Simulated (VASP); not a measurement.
A run of VASP 6.6.1 is set up as follows.

INCAR

```
  PREC = Accurate
  ENCUT = 600
  EDIFF = 1E-6
  ISMEAR = -1
  SIGMA = 0.15
  LREAL = False
  LASPH = True
  NELM = 120
  ALGO = Normal
  ISIF = 2
  LWAVE = False
  LCHARG = False
  GGA = PS
  NBANDS = 33
  GGA_COMPAT = False
```

KPOINTS

```
regular mesh
0
Gamma
  2 2 3
```

The input POSCAR:

```
TaN
1.0
    5.1960000000      0.0000000000      0.0000000000
   -2.5980000000      4.4998680000      0.0000000000
    0.0000000000      0.0000000000      2.9110000000
Ta N
3 3
Direct
    0.3333333333      0.6666666667      0.5000000000
    0.6666666667      0.3333333333      0.5000000000
    0.0000000000      0.0000000000      0.0000000000
    0.3928500000      0.0000000000      0.0000000000
    0.6071500000      0.6071500000      0.0000000000
    0.0000000000      0.3928500000      0.0000000000
```

Potentials or basis: VASP PAW PBE potentials, release 64 (Ta_pv, N).

The run is started by

```console
$ cat potpaw_PBE.64/Ta_pv/POTCAR potpaw_PBE.64/N/POTCAR > POTCAR
$ mpirun -np 1 vasp_std > vasp.out
```

(1) Estimate the largest force.

(2) Predict the pressure.

(3) Predict the band gap on the k mesh.

## Answers

(1) 0.337 eV/Å.

(2) -2.2 GPa.

(3) zero (bands 24 and 25 overlap by 1.09 eV).

Caveat: the k points lie up to 0.72 Å⁻¹ apart, too coarse for converged energies and pressures of a metal; the PAW data sets were made with another functional, which shifts forces and pressure a little; spin-orbit coupling is left out, which moves the levels of the heavy elements.

A run of the PBEsol single point behind this (6 atoms in its input) took 17 s (wall time) on one MPI rank of Intel Xeon 8481C. The host was shared with other jobs.
